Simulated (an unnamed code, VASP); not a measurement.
# GdN in VASP and in the unnamed code

```
CELL_PARAMETERS angstrom
3.52064 0.00000 0.00000
-1.76032 3.04897 0.00000
0.00000 0.00000 5.70228
ATOMIC_POSITIONS crystal
Gd 0.33333 0.66667 0.38500
Gd 0.66667 0.33333 0.88500
N 0.33333 0.66667 0.00000
N 0.66667 0.33333 0.50000
```

Change from the starting cell: species swapped into the TaN type (P6_3mc, No. 186).

Alike in both runs: task relaxation of cell and atoms; functional PBE; k mesh 5 × 5 × 3; occupations gaussian, width 0.15 eV; collinear spin.

|  | VASP | unnamed code |
| --- | --- | --- |
| version | VASP 6.6.1 | unnamed code |
| potentials or method | VASP PAW PBE potentials, release 64 (Gd, N), cutoff 600 eV | scalar-relativistic, plane waves, PAW |
| valence electrons in the cell | 46 | 46 |

|  | VASP | unnamed code | unnamed code less VASP |
| --- | --- | --- | --- |
| gap on the k mesh at the Fermi level, each at its own relaxed structure (eV) | 1.11 | 0.99 | -0.124 |
| net moment per atom (μB) | 3.50 | 3.50 | 0.000 |
| size of the moment on the site where the two differ most (μB) | 6.80 | 6.82 | +0.019 |
| relaxed volume (Å³/atom) | 18.12 | 18.15 | +0.031 |
| relaxed cell length with the largest relative difference (Å) | 5.114 | 5.101 | -0.0130 |

Site moments also hang on the region over which each program counts them.

Spin-orbit coupling is off throughout. Noted on VASP's run: the volume moved by over 15 %.

Cost of the runs:

|  | VASP | unnamed code |
| --- | --- | --- |
| wall time | not given | 79 s |
| run on | 1 core | 1 thread |
| processor | Intel Xeon Platinum 8259CL (Skylake/Cascade Lake) | Intel Xeon Platinum 8259CL (Skylake/Cascade Lake) |
| launch command | `mpirun -np 1 vasp_std > vasp.out` | `dft run input.yaml --threads 1 --pin off --max-ram 2560MiB --backend cpu --events-out ev --progress --plain --runs-dir out` |

Each time is that of a single run on a host shared with other jobs, which can slow it. The unnamed code's time covers its whole relaxation, of 13 steps. The unnamed code was a development build.
